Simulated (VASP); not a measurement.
# BaS (Fm-3m) in VASP: elastic constants with PBE

Aim: the elastic constants of BaS with PBE.

All numbers are computed with VASP 6.6.1; they aren't measurements. Logs are shortened: lines on timing, memory, paths and dates and some standing lists are left out, and cuts for length are marked.

### Step 1. The cell of the first run

Symmetry: Fm-3m, No. 225, cubic system. The conventional cell has a = 6.388 Å, b = 6.388 Å, c = 6.388 Å, α = 90.00°, β = 90.00°, γ = 90.00°. Ba (site symmetry m-3m) has 6 S at 3.19 Å within 4.2 Å. Within 4.2 Å of S (site symmetry m-3m) lie 6 Ba at 3.19 Å.

### Step 2. Elastic constants, PBE

Contents of INCAR:

```
ALGO = Normal
EDIFF = 1E-8
ENCUT = 500
GGA = PE
GGA_COMPAT = F
IBRION = 6
ISIF = 3
ISMEAR = 0
LASPH = T
LCHARG = F
LREAL = F
LWAVE = F
NBANDS = 15
NELM = 120
NFREE = 2
NSW = 1
POTIM = 0.015
PREC = Accurate
SIGMA = 0.01
```

Contents of KPOINTS:

```
k-points
0
Gamma
  6 6 6
```

Contents of POSCAR:

```
BaS
1.0
    0.0000000000      3.1937500000      3.1937500000
    3.1937500000      0.0000000000      3.1937500000
    3.1937500000      3.1937500000      0.0000000000
Ba S
1 1
Direct
    0.0000000000      0.0000000000      0.0000000000
    0.5000000000      0.5000000000      0.5000000000
```

Potentials or basis: VASP PAW PBE potentials, release 64 (Ba_sv, S).

Launch:

```sh
cat potpaw_PBE.64/Ba_sv/POTCAR potpaw_PBE.64/S/POTCAR > POTCAR
mpirun -np 1 vasp_std > vasp.out
```

OUTCAR:

```text
EDIFF = 1E-8
   ENCUT = 500
   GGA = PE
   IBRION = 6
   ISIF = 3
   ISMEAR = 0
   LASPH = T
   LREAL = F
   NELM = 120
   NFREE = 2
   NSW = 1
   POTIM = 0.015
   PREC = Accurate

 ion  position               nearest neighbor table
   1  0.000  0.000  0.000-   2 3.19   2 3.19   2 3.19   2 3.19   2 3.19   2 3.19
   2  0.500  0.500  0.500-   1 3.19   1 3.19   1 3.19   1 3.19   1 3.19   1 3.19

  LATTYP: Found a face centered cubic cell.
 ALAT       =     6.3875000000

  Lattice vectors:

 A1 = (   0.0000000000,   3.1937500000,   3.1937500000)
 A2 = (   3.1937500000,   0.0000000000,   3.1937500000)
 A3 = (   3.1937500000,   3.1937500000,   0.0000000000)

Analysis of symmetry for initial positions (statically):
=====================================================================
 Subroutine PRICEL returns:
 Original cell was already a primitive cell.

 Routine SETGRP: Setting up the symmetry group for a
 face centered cubic supercell.

 Subroutine GETGRP returns: Found 48 space group operations
 (whereof 48 operations were pure point group operations)
 out of a pool of 48 trial point group operations.

The static configuration has the point symmetry O_h .

Analysis of symmetry for dynamics (positions and initial velocities):
=====================================================================
 Subroutine PRICEL returns:
 Original cell was already a primitive cell.

 Routine SETGRP: Setting up the symmetry group for a
 face centered cubic supercell.

 Subroutine GETGRP returns: Found 48 space group operations
 (whereof 48 operations were pure point group operations)
 out of a pool of 48 trial point group operations.

The dynamic configuration has the point symmetry O_h .

 Subroutine INISYM returns: Found 48 space group operations
 (whereof 48 operations are pure point group operations),
 and found     1 'primitive' translations

----------------------------------------------------------------------------------------

                                     Primitive cell

  volume of cell :      65.1527

  direct lattice vectors                    reciprocal lattice vectors
     0.000000000  3.193750000  3.193750000    -0.156555773  0.156555773  0.156555773
     3.193750000  0.000000000  3.193750000     0.156555773 -0.156555773  0.156555773
     3.193750000  3.193750000  0.000000000     0.156555773  0.156555773 -0.156555773

  length of vectors
     4.516644565  4.516644565  4.516644565     0.271162553  0.271162553  0.271162553

  position of ions in fractional coordinates (direct lattice)
     0.000000000  0.000000000  0.000000000
     0.500000000  0.500000000  0.500000000

  ion indices of the primitive-cell ions
   primitive index   ion index
                 1           1
                 2           2

----------------------------------------------------------------------------------------

 KPOINTS: k-points

Automatic generation of k-mesh.
 Grid dimensions read from file:
 generate k-points for:    6    6    6

 Generating k-lattice:

  Cartesian coordinates                     Fractional coordinates (reciprocal lattice)
    -0.026092629  0.026092629  0.026092629     0.166666667  0.000000000  0.000000000
     0.026092629 -0.026092629  0.026092629     0.000000000  0.166666667  0.000000000
     0.026092629  0.026092629 -0.026092629     0.000000000  0.000000000  0.166666667

[... 104 lines left out ...]
  -------------------------------------------------------------------------------------
  Total        0.5806330      0.5806330      0.5806330     -0.0000000      0.0000000      0.0000000
  in kB       14.2784000     14.2784000     14.2784000     -0.0000000      0.0000000      0.0000000
  external PRESSURE =      14.2784000 kB  Pullay stress =       0.0000000 kB
[... 89 lines left out ...]
  FREE ENERGIE OF THE ION-ELECTRON SYSTEM (eV)
  ---------------------------------------------------
  free  energy   TOTEN  =       -10.1704823139 eV

  energy  without entropy=      -10.1704823139  energy(sigma->0) =      -10.17048231

[... ionic steps 4 to 14 ...]

--------------------------------------- Ionic step       15  -------------------------------------------

 number of electron      16.0000001 magnetization

------------------------ aborting loop because EDIFF is reached ----------------------------------------
[... 67 lines left out ...]
--------------------------------------- Ionic step       17  -------------------------------------------

 number of electron      16.0000001 magnetization

 Free energy of the ion-electron system (eV)
  ---------------------------------------------------
  ext. energy  EPLUGINS =         0.00000000
  ---------------------------------------------------
  free energy    TOTEN  =       -10.18413939 eV

  energy without entropy =      -10.18413939  energy(sigma->0) =      -10.18413939

 E-fermi :   1.5804     XC(G=0):  -8.6257

 val. band max:        1.4537611414   @ k =   0.0000   0.0000   0.0000
 cond. band min:       3.5610860339   @ k =   0.0000   0.5000   0.5000
 fundamental gap:      2.1073248925
 Fermi energy:         1.5803926697

 k-point     1 :       0.0000    0.0000    0.0000
  band No.  band energies     occupation
      1     -24.6207      2.00000
      2      -9.6764      2.00000
      3      -9.6760      2.00000
      4      -9.6760      2.00000
      5      -8.9061      2.00000
      6       1.4537      2.00000
      7       1.4537      2.00000
      8       1.4538      2.00000
      9       5.0532      0.00000
     10       5.3227      0.00000
     11       5.3231      0.00000
     12       5.3231      0.00000
     13       6.2484      0.00000
     14       6.2493      0.00000
[... 401 lines left out ...]
      2     -10.4469      2.00000
      3     -10.0236      2.00000
      4      -9.7786      2.00000
      5      -8.1232      2.00000
      6       0.1832      2.00000
      7       0.6408      2.00000
      8       0.9199      2.00000
      9       5.5005      0.00000
     10       6.8591      0.00000
     11       7.7455      0.00000
     12       7.8491      0.00000
     13       9.5374      0.00000
     14       9.9826      0.00000
     15      11.6121      0.00000

 [... further k-points ...]

------------------------ aborting loop because EDIFF is reached ----------------------------------------

  FORCE on cell =-STRESS in cart. coord.  units (eV):
  Direction    XX          YY          ZZ          XY          YZ          ZX
  --------------------------------------------------------------------------------------
  -------------------------------------------------------------------------------------
  Total        0.5844142      0.5800577      0.5800577      0.0000000     -0.0000000      0.0000000
  in kB       14.3713829     14.2642537     14.2642537      0.0000000     -0.0000000      0.0000000
  external PRESSURE =      14.2999634 kB  Pullay stress =       0.0000000 kB
[... 17 lines left out ...]
  FREE ENERGIE OF THE ION-ELECTRON SYSTEM (eV)
  ---------------------------------------------------
  free  energy   TOTEN  =       -10.1841393881 eV

  energy  without entropy=      -10.1841393881  energy(sigma->0) =      -10.18413939

 INTERNAL STRAIN TENSORS FROM STRAINED CELLS
 ============================================

 INTERNAL STRAIN TENSOR FOR ION    1 for displacements in x,y,z  (eV/Angst):
          X           Y           Z          XY          YZ          ZX
  --------------------------------------------------------------------------------
  x    -0.00000     0.00000    -0.00000     0.00000     0.00000    -0.00000
  y     0.00000     0.00000    -0.00000     0.00000     0.00000     0.00000
  z     0.00000     0.00000     0.00000    -0.00000     0.00000    -0.00000

 INTERNAL STRAIN TENSORS FROM DISPLACED ATOMS
 ============================================

 INTERNAL STRAIN TENSOR FOR ION    1 for displacements in x,y,z  (eV/Angst):
          X           Y           Z          XY          YZ          ZX
  --------------------------------------------------------------------------------
  x     0.00000     0.00000     0.00000     0.00000     0.00000     0.00000
  y     0.00000     0.00000     0.00000     0.00000     0.00000     0.00000
  z     0.00000     0.00000     0.00000     0.00000     0.00000     0.00000

 INTERNAL STRAIN TENSOR FOR ION    2 for displacements in x,y,z  (eV/Angst):
          X           Y           Z          XY          YZ          ZX
  --------------------------------------------------------------------------------
  x     0.00000     0.00000     0.00000     0.00000     0.00000     0.00000
  y     0.00000     0.00000     0.00000     0.00000     0.00000     0.00000
  z     0.00000     0.00000     0.00000     0.00000     0.00000     0.00000

 Eigenvectors and eigenvalues of the dynamical matrix
 ----------------------------------------------------

   1 f  =    4.439606 THz    27.894866 2PiTHz  148.089308 cm-1    18.360726 meV
             X         Y         Z           dx          dy          dz
      0.000000  0.000000  0.000000    -0.376872   -0.218878   -0.000000
      3.193750  3.193750  3.193750     0.778294    0.452016   -0.000000
[... 21 lines left out ...]
   6 f/i=    0.003627 THz     0.022790 2PiTHz    0.120987 cm-1     0.015001 meV
             X         Y         Z           dx          dy          dz
      0.000000  0.000000  0.000000     0.438129   -0.663105    0.422367
      3.193750  3.193750  3.193750     0.212154   -0.321094    0.204522

--------------------------------------------------------------------------------------------------------

 ELASTIC MODULI CONTR FROM IONIC RELAXATION (kBar)
 Direction    XX          YY          ZZ          XY          YZ          ZX
 --------------------------------------------------------------------------------
 XX           0.0000      0.0000      0.0000      0.0000      0.0000      0.0000
 YY           0.0000      0.0000      0.0000      0.0000      0.0000      0.0000
 ZZ           0.0000      0.0000      0.0000      0.0000      0.0000      0.0000
 XY           0.0000      0.0000      0.0000      0.0000      0.0000      0.0000
 YZ           0.0000      0.0000      0.0000      0.0000      0.0000      0.0000
 ZX           0.0000      0.0000      0.0000      0.0000      0.0000      0.0000
 --------------------------------------------------------------------------------

 TOTAL ELASTIC MODULI (kBar)
 Direction    XX          YY          ZZ          XY          YZ          ZX
 --------------------------------------------------------------------------------
 XX        1052.7425    170.4387    170.4387      0.0000      0.0000     -0.0000
 YY         170.4387   1052.7425    170.4387      0.0000      0.0000      0.0000
 ZZ         170.4387    170.4387   1052.7425      0.0000      0.0000      0.0000
 XY           0.0000      0.0000      0.0000    184.6588      0.0000      0.0000
 YZ           0.0000      0.0000      0.0000      0.0000    184.6588     -0.0000
 ZX          -0.0000      0.0000      0.0000      0.0000     -0.0000    184.6588
 --------------------------------------------------------------------------------
```

Wall time 3.8 min (1 thread of Intel Xeon 6975P-C (Granite Rapids), shared host); peak memory 0.26 GiB.

Results:

* Elastic constants C11, C12, C44: 107, 18, 18 GPa
* Voigt bulk modulus: 48 GPa
* Highest phonon frequency at Γ, LO-TO splitting left out: 148 cm⁻¹

Phonon frequencies in cm⁻¹ (negative: imaginary):
| q point | frequencies |
| --- | --- |
| (0.000, 0.000, 0.000) | 0 0 0 148 148 148 |

Elastic tensor in Voigt notation (GPa, in the Cartesian axes of the cell as first typed):
```
107  18  18   0   0   0
 18 107  18   0   0   0
 18  18 107   0   0   0
  0   0   0  18   0   0
  0   0   0   0  18   0
  0   0   0   0   0  18
```

Clamped-ion elastic tensor (GPa):
```
107  18  18   0   0   0
 18 107  18   0   0   0
 18  18 107   0   0   0
  0   0   0  18   0   0
  0   0   0   0  18   0
  0   0   0   0   0  18
```

Note on the elastic constants: the cell is under a pressure of 1.4 GPa, the mean of the first three numbers on the first "in kB" line of OUTCAR. With IBRION = 6, VASP's tables follow a convention in which the nine constants of the upper-left block (C11, C12, …, C33) lack the cell's pressure, while stability, moduli and sound speeds follow from the slopes of stress against strain, which include it. So 1.4 GPa was added to those nine, and the others, such as C44, are unchanged. That makes C11 107 GPa in place of 105, and the Voigt bulk modulus 48 GPa in place of 46. The table in the OUTCAR excerpt is as VASP printed it.

Caveat: the cell is under stress, which shifts elastic constants; spin-orbit coupling is left out, which moves the levels of the heavy elements.
